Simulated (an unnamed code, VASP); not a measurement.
Two plane-wave programs on Al8H

File INCAR:

```
  PREC = Accurate
  ENCUT = 520
  EDIFF = 1E-7
  ISMEAR = 0
  SIGMA = 0.1
  LREAL = Auto
  LASPH = T
  NELM = 80
  ALGO = Normal
  ISIF = 2
  LWAVE = F
  LCHARG = F
  LDIPOL = T
  IDIPOL = 3
  DIPOL = 0.5 0.5 0.292
  GGA = PE
  NBANDS = 40
```

Contents of KPOINTS:

```
Automatic mesh
0
Gamma
  5 4 1
```

Contents of POSCAR:

```
Al8H
1.0
    5.7135165837      0.0000000000      0.0000000000
    0.0000000000      8.0801326415      0.0000000000
    0.0000000000      0.0000000000     22.2432786975
Al H
16 2
Direct
    0.2500000000      0.2500000000      0.1798296040
    0.2500000000      0.7500000000      0.1798296040
    0.7500000000      0.2500000000      0.1798296040
    0.7500000000      0.7500000000      0.1798296040
    0.0000000000      0.0000000000      0.2440458181
    0.0000000000      0.5000000000      0.2440458181
    0.5000000000      0.0000000000      0.2440458181
    0.5000000000      0.5000000000      0.2440458181
    0.2500000000      0.2500000000      0.3102598702
    0.2500000000      0.7500000000      0.3102598702
    0.7500000000      0.2500000000      0.3102598702
    0.7500000000      0.7500000000      0.3102598702
    0.0000000000      0.0000000000      0.3705963860
    0.0000000000      0.5000000000      0.3705963860
    0.5000000000      0.0000000000      0.3705963860
    0.5000000000      0.5000000000      0.3705963860
    0.7500000000     -0.0464101292      0.4195999531
    0.7500000000      0.0464101292      0.4195999531
```

Input for the unnamed code:

```yaml
crystal:
  lattice:
    - [5.7135165837, 0.0, 0.0]
    - [0.0, 8.0801326415, 0.0]
    - [0.0, 0.0, 22.2432786975]
  atoms:
    - { symbol: Al, position: [0.25, 0.25, 0.179829604] }
    - { symbol: Al, position: [0.25, 0.75, 0.179829604] }
    - { symbol: Al, position: [0.75, 0.25, 0.179829604] }
    - { symbol: Al, position: [0.75, 0.75, 0.179829604] }
    - { symbol: Al, position: [0.0, 0.0, 0.2440458181] }
    - { symbol: Al, position: [0.0, 0.5, 0.2440458181] }
    - { symbol: Al, position: [0.5, 0.0, 0.2440458181] }
    - { symbol: Al, position: [0.5, 0.5, 0.2440458181] }
    - { symbol: Al, position: [0.25, 0.25, 0.3102598702] }
    - { symbol: Al, position: [0.25, 0.75, 0.3102598702] }
    - { symbol: Al, position: [0.75, 0.25, 0.3102598702] }
    - { symbol: Al, position: [0.75, 0.75, 0.3102598702] }
    - { symbol: Al, position: [0.0, 0.0, 0.370596386] }
    - { symbol: Al, position: [0.0, 0.5, 0.370596386] }
    - { symbol: Al, position: [0.5, 0.0, 0.370596386] }
    - { symbol: Al, position: [0.5, 0.5, 0.370596386] }
    - { symbol: H, position: [0.75, -0.0464101292, 0.4195999531] }
    - { symbol: H, position: [0.75, 0.0464101292, 0.4195999531] }
basis:
  ecutwfc: 420
kpoints:
  mp_grid: { grid: [5, 4, 1] }
hamiltonian:
  xc: pbe
  pseudopotentials: { kind: paw, paw: { folder: soft_1 } }
scf:
  occupations: { method: gaussian, width: 0.1 }
output:
  forces: true
  eigenvalues: true
efield:
  axis: 3
  dipole_correction: true
  ramp_width: 0.04
```

Alike in both runs: task single point; functional PBE; k mesh 5 × 4 × 1; occupations gaussian, width 0.1 eV; no spin polarisation.

|  | VASP | unnamed code |
| --- | --- | --- |
| version | VASP 6.6.1 | unnamed code |
| potentials or method | VASP PAW PBE potentials, release 64 (Al, H) | scalar-relativistic, plane waves, PAW |
| plane-wave cutoff (eV) | 520 | 420 |
| valence electrons in the cell | 50 | 50 |

The unnamed code gave:

```
gap on the k mesh at the Fermi level (eV) : none
rms of the force components (eV/Å)        : 0.716
```

Estimate VASP's values.

gap on the k mesh at the Fermi level (eV): none; rms of the force components (eV/Å): 0.712.

Atom by atom the forces differ by 0.005 eV/Å (rms over components). A gap of «none» marks a metal or a gap that the smearing closes. The functional is the same, so the differences come from potentials, cutoffs and numerics.

Time and hardware:

|  | unnamed code | VASP |
| --- | --- | --- |
| wall time | 37 s | not given |
| run on | 1 thread | 1 core |
| processor | Arm Neoverse V2 | AMD EPYC 9R45 (Zen 5) |
| launch command | `dft run input.yaml --threads 1 --pin off --max-ram 3072MiB --backend cpu --events-out ev --progress --plain --runs-dir out` | `mpirun -np 1 vasp_std > vasp.out` |

Each time is that of a single run on a host shared with other jobs, which can slow it. A time includes anything else that the run computed. The unnamed code was a development build. These times show the scale of the cost.
